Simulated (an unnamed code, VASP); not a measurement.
C in VASP and in the unnamed code

```
C
1.0
     2.12732   -1.22828    0.00000
     2.12732    1.22828    0.00000
    -1.37907    0.00000    3.50283
C
2
Cartesian
  -0.6699 0.0000 3.5025
  3.5455 0.0000 0.0003
```

Alike in both runs: functional HSE06; k mesh 8 × 8 × 6; occupations fermi-dirac, width 0.05 eV; no spin polarisation.

|  | VASP | unnamed code |
| --- | --- | --- |
| version | VASP 6.6.1 | unnamed code |
| potentials or method | VASP PAW PBE potentials, release 64 (C) | unnamed-code PAW |
| plane-wave cutoff (eV) | 520 | 420 |
| valence electrons in the cell | 8 | 8 |
| task | single point | band structure |

|  | VASP | unnamed code | unnamed code less VASP |
| --- | --- | --- | --- |
| gap on the k mesh at the Fermi level (eV) | 2.04 | 2.04 | 0.000 |
| pressure (GPa) | -1.3 | -1.9 | -0.58 |
| traceless stress, the component that is largest in VASP (GPa) | 2.84 | 3.53 | +0.689 |
| rms of the force components (eV/Å) | 0.005 | 0.005 | 0.0000 |

Atom by atom the forces differ by 0.000 eV/Å (rms over components).

Run times:

- unnamed code: 46 s of wall time on 1 NVIDIA H100 GPU, with 2 threads of an AMD EPYC 7R13 (Zen 3).

Each run was timed once on a shared host, so it is rough. A run may also have computed things that aren't shown. The unnamed code was a development build.
